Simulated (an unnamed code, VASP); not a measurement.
## SnSO: VASP beside the unnamed code

POSCAR

```
SnSO
1.0
    3.4272658752      0.0000000000      0.0000000000
   -1.7136329376      2.9680993135      0.0000000000
    0.0000000000      0.0000000000     29.1107887816
Sn O S
1 1 1
Direct
    0.0000000000      0.0000000000      0.3160354285
    0.3333333333      0.6666666667      0.3476726641
    0.6666666667      0.3333333333      0.2637830929
```

The input INCAR.step1:

```
ALGO = Normal ; DIPOL = 0.5 0.5 0.309
EDIFF = 1E-5 ; ENCUT = 520
GGA = PE ; IDIPOL = 3
ISIF = 2 ; ISMEAR = 0
LASPH = T ; LCHARG = F
LDIPOL = T ; LREAL = F
LWAVE = T ; NBANDS = 20
NELM = 60 ; PREC = Accurate
SIGMA = 0.01
```

INCAR.step2

```
ALGO = Normal ; DIPOL = 0.5 0.5 0.309
EDIFF = 1E-6 ; ENCUT = 520
GGA = PE ; HFSCREEN = 0.2079
IDIPOL = 3 ; ISIF = 2
ISMEAR = 0 ; ISTART = 1
LASPH = T ; LCHARG = F
LDIPOL = T ; LHFCALC = T
LREAL = F ; LWAVE = F
NBANDS = 20 ; NELM = 60
PREC = Accurate ; PRECFOCK = Normal
SIGMA = 0.01
```

File KPOINTS:

```
k-points
0
Gamma
  6 6 1
```

Input for the unnamed code:

```yaml
crystal:
  lattice:
    - [3.4272658752, 0.0, 0.0]
    - [-1.7136329376, 2.9680993135, 0.0]
    - [0.0, 0.0, 29.1107887816]
  atoms:
    - { symbol: Sn, position: [0.0, 0.0, 0.3160354285] }
    - { symbol: O, position: [0.3333333333, 0.6666666667, 0.3476726641] }
    - { symbol: S, position: [0.6666666667, 0.3333333333, 0.2637830929] }
  periodic: [true, true, false]
kpoints:
  mp_grid: { grid: [6, 6, 1] }
  band_path:
    path: [[0.0, 0.0, 0.0], [0.5, 0.0, 0.0], [0.3333333333, 0.3333333333, 0.0]]
    npoints: 1
hamiltonian:
  xc: hse06
scf:
  occupations: { method: fixed }
  n_extra_bands: 4
output:
  forces: true
  stress: true
  eigenvalues: true
```

Alike in both runs: task single point; functional HSE06; k mesh 6 × 6 × 1; no spin polarisation.

```csv
,VASP,unnamed code
version,VASP 6.6.1,unnamed code
potentials or method,"VASP PAW PBE potentials, release 64 (Sn_d, O, S)","plane waves, PAW"
plane-wave cutoff (eV),520,420
occupations,"gaussian, width 0.01 eV",fixed
valence electrons in the cell,26,26
```

The unnamed code gave:

| Item | Value |
| --- | --- |
| gap on the k mesh at the Fermi level (eV) | 1.80 |
| rms of the force components (eV/Å) | 0.075 |

Task: Which values does VASP return?

Result: gap on the k mesh at the Fermi level (eV): 1.77; rms of the force components (eV/Å): 0.081.

Atom by atom the forces differ by 0.033 eV/Å (rms over components). The unnamed code's warnings: stress exchange threshold loose, stress scf threshold loose.

How long it took:

- unnamed code: 47 s of wall time on 1 NVIDIA H100 GPU, with 2 threads of an AMD EPYC 7R13 (Zen 3).

Each run was timed once on a host shared with other jobs, which can slow it. A time includes anything else that the run computed. The unnamed code was a development build.
